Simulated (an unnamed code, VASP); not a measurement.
Two plane-wave programs on Pd

The input INCAR:

```
PREC = Accurate
ENCUT = 520
EDIFF = 1E-6
ISMEAR = -1
SIGMA = 0.05
LREAL = F
LASPH = T
NELM = 150
ALGO = Normal
ISIF = 2
LWAVE = F
LCHARG = F
ISPIN = 2
MAGMOM = 0.5 -0.5
LORBIT = 11
LMAXMIX = 4
GGA = RE
NBANDS = 21
KPAR = 4
```

File KPOINTS:

```
Automatic mesh
0
Gamma
  14 14 13
```

The input POSCAR:

```
Pd
1.0
   -3.0458723197      3.4680141078      1.3746276973
    3.4680141078     -3.0458723197      1.3746276973
    1.9601016784      1.9601016784     -0.6014742391
Pd
2
Direct
    0.0079796092      0.9920203908      1.0000000000
    0.7420203908      0.2579796092      0.5000000000
```

Input for the unnamed code:

```yaml
crystal:
  lattice:
    - [-3.0458723197, 3.4680141078, 1.3746276973]
    - [3.4680141078, -3.0458723197, 1.3746276973]
    - [1.9601016784, 1.9601016784, -0.6014742391]
  atoms:
    - { symbol: Pd, position: [0.0079796092, 0.9920203908, 1.0], spin: 0.5 }
    - { symbol: Pd, position: [0.7420203908, 0.2579796092, 0.5], spin: -0.5 }
hamiltonian:
  xc: revpbe
  pseudopotentials:
    kind: paw
    paw:
      Pd: "pseudopotentials/Pd.paw"
basis:
  ecutwfc: 420
  fft_grid_basis: typed
kpoints:
  mp_grid: { grid: [14, 14, 13], shift: [0, 0, 0] }
magnetization:
  spin_polarized: true
scf:
  occupations: { method: fermi_dirac, width: 0.05 }
  lower_state_search: "off"
output:
  stress: true
```

Alike in both runs: task single point; functional revPBE; k mesh 14 × 14 × 13; occupations fermi-dirac, width 0.05 eV; collinear spin.

|  | VASP | unnamed code |
| --- | --- | --- |
| version | VASP 6.6.1 | unnamed code |
| potentials or method | VASP PAW PBE potentials, release 64 (Pd) | plane waves (420 eV) with PAW, scalar-relativistic |
| plane-wave cutoff (eV) | 520 | 420 |
| valence electrons in the cell | 20 | 36 |

```csv
,VASP,unnamed code,unnamed code less VASP
pressure (GPa),-11.5,-11.4,+0.12
"traceless stress, the component that is largest in VASP (GPa)",0.53,0.53,-0.004
net moment per atom (μB),0.00,0.00,0.000
```

VASP's potentials were made for PBE, not for revPBE. VASP's potentials hold 20 valence electrons a cell and the unnamed code's 36, so a difference there can come from the potentials and not from the codes. The unnamed code's warnings: seeded moment not kept.
